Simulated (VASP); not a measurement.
# Ni in VASP: notebook

The runs below take Ni through single point, with r2SCAN, r2SCAN0.

All numbers are computed with VASP 6.6.1; they aren't measurements. Logs are shortened: lines on timing, memory, paths and dates and some standing lists are left out, and cuts for length are marked.

## (1) The cell of the first run

The structure is cubic, space group Fm-3m (No. 225). Conventional cell: a = 3.522 Å, b = 3.522 Å, c = 3.522 Å, α = 90.00°, β = 90.00°, γ = 90.00°. Ni (site symmetry m-3m) has 12 Ni at 2.49 Å within 3.3 Å.

## (2) Single point, r2SCAN, collinear spin, ferromagnetic start (10.92 Å³/atom)

Contents of POSCAR:

```
Ni
1.0
    0.0000000000      1.7609412349      1.7609412349
    1.7609412349      0.0000000000      1.7609412349
    1.7609412349      1.7609412349      0.0000000000
Ni
1
Direct
    0.0000000000      0.0000000000      0.0000000000
```

Contents of INCAR.step1:

```
PREC = Accurate
ENCUT = 520
ISMEAR = -1
SIGMA = 0.05
LREAL = False
LASPH = True
NELM = 150
ISPIN = 2
MAGMOM = 0.807
LMAXMIX = 4
NBANDS = 15
GGA = PE
ALGO = Normal
EDIFF = 1E-4
LWAVE = True
LCHARG = False
```

Contents of INCAR.step2:

```
PREC = Accurate
ENCUT = 520
EDIFF = 1E-6
ISMEAR = -1
SIGMA = 0.05
LREAL = False
LASPH = True
NELM = 150
ALGO = Normal
ISIF = 2
LWAVE = False
LCHARG = False
ISPIN = 2
MAGMOM = 0.807
LORBIT = 11
LMAXMIX = 4
METAGGA = R2SCAN
LMIXTAU = True
NBANDS = 15
ISTART = 1
```

Contents of KPOINTS:

```
regular mesh
0
Gamma
  25 25 25
```

Potentials or basis: VASP PAW PBE potentials, release 64 (Ni).

Command:

```bash
$ cat potpaw_PBE.64/Ni/POTCAR > POTCAR
$ cp INCAR.step1 INCAR
$ mpirun -np 1 vasp_std > vasp.out
$ cp INCAR.step2 INCAR
$ mpirun -np 1 vasp_std > vasp.out
```

OUTCAR:

```text
PREC = Accurate
   ENCUT = 520
   EDIFF = 1E-6
   ISMEAR = -1
   LREAL = False
   LASPH = True
   NELM = 150
   ISIF = 2
   ISPIN = 2
   LORBIT = 11
   METAGGA = R2SCAN
   ISTART = 1

 ion  position               nearest neighbor table
   1  0.000  0.000  0.000-

  LATTYP: Found a face centered cubic cell.
 ALAT       =     3.5218824698

  Lattice vectors:

 A1 = (   0.0000000000,   1.7609412349,   1.7609412349)
 A2 = (   1.7609412349,   0.0000000000,   1.7609412349)
 A3 = (   1.7609412349,   1.7609412349,   0.0000000000)

Analysis of symmetry for initial positions (statically):
=====================================================================
 Subroutine PRICEL returns:
 Original cell was already a primitive cell.

 Routine SETGRP: Setting up the symmetry group for a
 face centered cubic supercell.

 Subroutine GETGRP returns: Found 48 space group operations
 (whereof 48 operations were pure point group operations)
 out of a pool of 48 trial point group operations.

The static configuration has the point symmetry O_h .

Analysis of symmetry for dynamics (positions and initial velocities):
=====================================================================
 Subroutine PRICEL returns:
 Original cell was already a primitive cell.

 Routine SETGRP: Setting up the symmetry group for a
 face centered cubic supercell.

 Subroutine GETGRP returns: Found 48 space group operations
 (whereof 48 operations were pure point group operations)
 out of a pool of 48 trial point group operations.

The dynamic configuration has the point symmetry O_h .

Analysis of structural, dynamic, and magnetic symmetry:
=====================================================================
 Subroutine PRICEL returns:
 Original cell was already a primitive cell.

 Routine SETGRP: Setting up the symmetry group for a
 face centered cubic supercell.

 Subroutine GETGRP returns: Found 48 space group operations
 (whereof 48 operations were pure point group operations)
 out of a pool of 48 trial point group operations.

The overall configuration has the point symmetry O_h .

 Subroutine INISYM returns: Found 48 space group operations
 (whereof 48 operations are pure point group operations),
 and found     1 'primitive' translations

----------------------------------------------------------------------------------------

                                     Primitive cell

  volume of cell :      10.9211

  direct lattice vectors                    reciprocal lattice vectors
     0.000000000  1.760941235  1.760941235    -0.283939061  0.283939061  0.283939061
     1.760941235  0.000000000  1.760941235     0.283939061 -0.283939061  0.283939061
     1.760941235  1.760941235  0.000000000     0.283939061  0.283939061 -0.283939061

  length of vectors
     2.490346977  2.490346977  2.490346977     0.491796879  0.491796879  0.491796879

  position of ions in fractional coordinates (direct lattice)
     0.000000000  0.000000000  0.000000000

  ion indices of the primitive-cell ions
   primitive index   ion index
                 1           1

----------------------------------------------------------------------------------------

 KPOINTS: regular mesh

Automatic generation of k-mesh.
 Grid dimensions read from file:
 generate k-points for:   25   25   25

 Generating k-lattice:

  Cartesian coordinates                     Fractional coordinates (reciprocal lattice)
    -0.011357562  0.011357562  0.011357562     0.040000000  0.000000000  0.000000000
     0.011357562 -0.011357562  0.011357562     0.000000000  0.040000000  0.000000000
     0.011357562  0.011357562 -0.011357562     0.000000000  0.000000000  0.040000000

  Length of vectors
     0.019671875  0.019671875  0.019671875

  Shift w.r.t. Gamma in fractional coordinates (k-lattice)
     0.000000000  0.000000000  0.000000000

 Subroutine IBZKPT returns following result:
 ===========================================

 Found    455 irreducible k-points:

 Following reciprocal coordinates:
            Coordinates               Weight
  0.000000  0.000000  0.000000      1.000000
  0.040000  0.000000  0.000000      8.000000
  0.080000  0.000000  0.000000      8.000000
  0.120000  0.000000  0.000000      8.000000
  0.160000  0.000000  0.000000      8.000000
  0.200000  0.000000  0.000000      8.000000
[... 16 lines left out ...]
  0.400000  0.040000  0.000000     24.000000
  0.440000  0.040000  0.000000     24.000000
 [... further k-points ...]
   k-points           NKPTS =    455   k-points in BZ     NKDIM =    455   number of bands    NBANDS=     15
   number of dos      NEDOS =    301   number of ions     NIONS =      1
   total plane-waves  NPLWV =   8000
   dimension x,y,z NGX =    20 NGY =   20 NGZ =   20
   dimension x,y,z NGXF=    40 NGYF=   40 NGZF=   40
   ions per type =               1
   NGX,Y,Z   is equivalent  to a cutoff of  13.35, 13.35, 13.35 a.u.
   NGXF,Y,Z  is equivalent  to a cutoff of  26.70, 26.70, 26.70 a.u.
 SYSTEM =  unknown system
   PREC   = accura    normal or accurate (medium, high low for compatibility)
   ISTART =      1    job   : 0-new  1-cont  2-samecut
   ICHARG =      0    charge: 1-file 2-atom 10-const
   ISPIN  =      2    spin polarized calculation?
   LNONCOLLINEAR =      F non collinear calculations
   LSORBIT =      F    spin-orbit coupling
   LASPH  =      T    aspherical Exc in radial PAW
   ENCUT  =  520.0 eV  38.22 Ry    6.18 a.u.   4.63  4.63  4.63*2*pi/ulx,y,z
   NELM   =    150;   NELMIN=  2; NELMDL=  0     # of ELM steps
   EDIFF  = 0.1E-05   stopping-criterion for ELM
   LREAL  =      F    real-space projection
   EDIFFG = 0.1E-04   stopping-criterion for IOM
   NSW    =      0    number of steps for IOM
   IBRION =     -1    ionic relax: 0-MD 1-quasi-New 2-CG
   NFREE  =      0    steps in history (QN), initial steepest desc. (CG)
   ISIF   =      2    stress and relaxation
   ISYM   =      2    0-nonsym 1-usesym 2-fastsym
   POTIM  = 0.5000    time-step for ionic-motion
   TEBEG  =    0.0;   TEEND  =   0.0 temperature during run
   PSTRESS=    0.0 pullay stress
   NELECT =      10.0000    total number of electrons
   NUPDOWN=      -1.0000    fix difference up-down
   EMIN   =  10.00;   EMAX   =-10.00  energy-range for DOS
   EFERMI =   0.00;   METHOD = LEGACY
   ISMEAR =    -1;   SIGMA  =   0.05  broadening in eV -4-tet -1-fermi 0-gaus
   EFERMI_NEDOS =   21; number of points for ismear=-14 and -15
   IALGO  =     38    algorithm
   IMIX   =      4    mixing-type and parameters
     AMIX     =   0.40;   BMIX     =  1.00
     AMIX_MAG =   1.60;   BMIX_MAG =  1.00
  volume/ion in A,a.u.               =      10.92        73.70
  Fermi-wavevector in a.u.,A,eV,Ry     =   1.589718  3.004131 34.384669  2.527202
  Thomas-Fermi vector in A             =   2.688524
   LORBIT       =     11    0 simple, 1 ext, 2 COOP (PROOUT), +10 PAW based schemes
   METAGGA = R2SCAN    functional components
   LHFCALC =     F    Hartree Fock is set to
   AEXX    =    0.0000 exact exchange contribution
   IVDW    =     0    specifies the selected vdW correction
   LEPSILON=     F    determine dielectric tensor
   LRPA    =     F    only Hartree local field effects (RPA)
 spin polarized calculation
  energy-cutoff  :      520.00
  volume of cell :       10.92
 maximum number of plane-waves:       306
   NGX =  9   NGY =  9   NGZ =  9

 number of electron      10.0000010 magnetization       0.7382772

 Free energy of the ion-electron system (eV)
  ---------------------------------------------------
  ext. energy  EPLUGINS =         0.00000000
  ---------------------------------------------------
  free energy    TOTEN  =       -11.93991487 eV

  energy without entropy =      -11.92927922  energy(sigma->0) =      -11.93459705

 E-fermi :   9.2774     XC(G=0): -14.3610

 val. band max:        9.2771181712   @ k =  -0.4800   0.4400   0.0000
 cond. band min:       9.2782559718   @ k =  -0.4000   0.0800   0.0000
 fundamental gap:      0.0011378006
 Fermi energy:         9.2773689218

 spin component 1

 k-point     1 :       0.0000    0.0000    0.0000
  band No.  band energies     occupation
      1      -0.1116      1.00000
      2       6.3202      1.00000
      3       6.3203      1.00000
      4       6.3203      1.00000
      5       7.6092      1.00000
      6       7.6092      1.00000
      7      33.7741      0.00000
      8      37.8918      0.00000
      9      37.8918      0.00000
     10      37.8920      0.00000
     11      40.4951      0.00000
     12      40.4952      0.00000
     13      40.4952      0.00000
     14      43.9633      0.00000
     15      50.3798      0.00000
[... 397 lines left out ...]
 k-point    24 :       0.4400    0.0400    0.0000
  band No.  band energies     occupation
      1       3.9633      1.00000
      2       6.4082      1.00000
      3       6.4587      1.00000
      4       7.5613      1.00000
      5       8.1593      1.00000
      6       8.5661      1.00000
      7      16.2303      0.00000
      8      32.0825      0.00000
      9      33.7943      0.00000
     10      34.8441      0.00000
     11      38.1253      0.00000
     12      38.9297      0.00000
     13      44.1037      0.00000
     14      51.6666      0.00000
     15      53.9743      0.00000

 [... further k-points ...]

 spin component 2

 k-point     1 :       0.0000    0.0000    0.0000
  band No.  band energies     occupation
      1      -0.3679      1.00000
      2       7.6782      1.00000
      3       7.6782      1.00000
      4       7.6782      1.00000
      5       8.3685      1.00000
      6       8.3686      1.00000
      7      33.5050      0.00000
      8      38.0028      0.00000
      9      38.0029      0.00000
     10      38.0029      0.00000
     11      40.8015      0.00000
     12      40.8015      0.00000
     13      40.8015      0.00000
     14      44.0459      0.00000
     15      50.9917      0.00000
[... 397 lines left out ...]
 k-point    24 :       0.4400    0.0400    0.0000
  band No.  band energies     occupation
      1       4.5253      1.00000
      2       7.3135      1.00000
      3       7.4057      1.00000
      4       7.9752      1.00000
      5       9.4002      0.07895
      6       9.4972      0.01218
      7      16.7704      0.00000
      8      31.9919      0.00000
      9      34.0384      0.00000
     10      35.1224      0.00000
     11      38.2711      0.00000
     12      39.1256      0.00000
     13      44.4262      0.00000
     14      53.6713      0.00000
     15      55.1083      0.00000

 [... further k-points ...]

------------------------ aborting loop because EDIFF is reached ----------------------------------------

  FORCE on cell =-STRESS in cart. coord.  units (eV):
  Direction    XX          YY          ZZ          XY          YZ          ZX
  --------------------------------------------------------------------------------------
  -------------------------------------------------------------------------------------
  Total       -0.4841615     -0.4841615     -0.4841615     -0.0000000     -0.0000000     -0.0000000
  in kB      -71.0290843    -71.0290843    -71.0290843     -0.0000000     -0.0000000     -0.0000000
  external PRESSURE =     -71.0290843 kB  Pullay stress =       0.0000000 kB

 VOLUME and BASIS-vectors are now :
 -----------------------------------------------------------------------------
  energy-cutoff  :      520.00
  volume of cell :       10.92
      direct lattice vectors                 reciprocal lattice vectors
     0.000000000  1.760941235  1.760941235    -0.283939061  0.283939061  0.283939061
     1.760941235  0.000000000  1.760941235     0.283939061 -0.283939061  0.283939061
     1.760941235  1.760941235  0.000000000     0.283939061  0.283939061 -0.283939061

 POSITION                                       TOTAL-FORCE (eV/Angst)
 -----------------------------------------------------------------------------------
      0.00000      0.00000      0.00000         0.000000     -0.000000      0.000000
 -----------------------------------------------------------------------------------
    total drift:                                0.000000      0.000000      0.000000

  FREE ENERGIE OF THE ION-ELECTRON SYSTEM (eV)
  ---------------------------------------------------
  free  energy   TOTEN  =       -11.9399148670 eV

  energy  without entropy=      -11.9292792242  energy(sigma->0) =      -11.93459705

 total charge

# of ion       s       p       d       tot
------------------------------------------
    1        0.513   0.516   8.309   9.338

 magnetization (x)

# of ion       s       p       d       tot
------------------------------------------
    1       -0.010  -0.042   0.814   0.762
```

Run time: 17 min. Hardware: 1 thread of Intel Xeon 8259CL, shared host; peak memory 0.23 GiB.

Results:

| Property | Result |
| --- | --- |
| Free energy | -11.9399 eV |
| Pressure | -7.1 GPa |
| Net moment | 0.74 μB per cell |
| Site moments | Ni +0.76 μB |
| Valence electrons inside the program's atomic spheres | Ni 9.34 |

Levels at points of the mesh, in eV from the Fermi level:
Spin up:
```tsv
k point	band 1	band 2	band 3	band 4	band 5	band 6	band 7	band 8	band 9	band 10
(0.00, 0.00, 0.00)	-9.39	-2.96	-2.96	-2.96	-1.67	-1.67	24.50	28.61	28.61	28.61
```
Spin down:
```tsv
k point	band 1	band 2	band 3	band 4	band 5	band 6	band 7	band 8	band 9
(0.00, 0.00, 0.00)	-9.65	-1.60	-1.60	-1.60	-0.91	-0.91	24.23	28.73	28.73
```

Caveat: the cell stands under tension; the PAW data sets were made with another functional, which shifts forces and pressure a little.

(Part 1 of 2 ends here.)
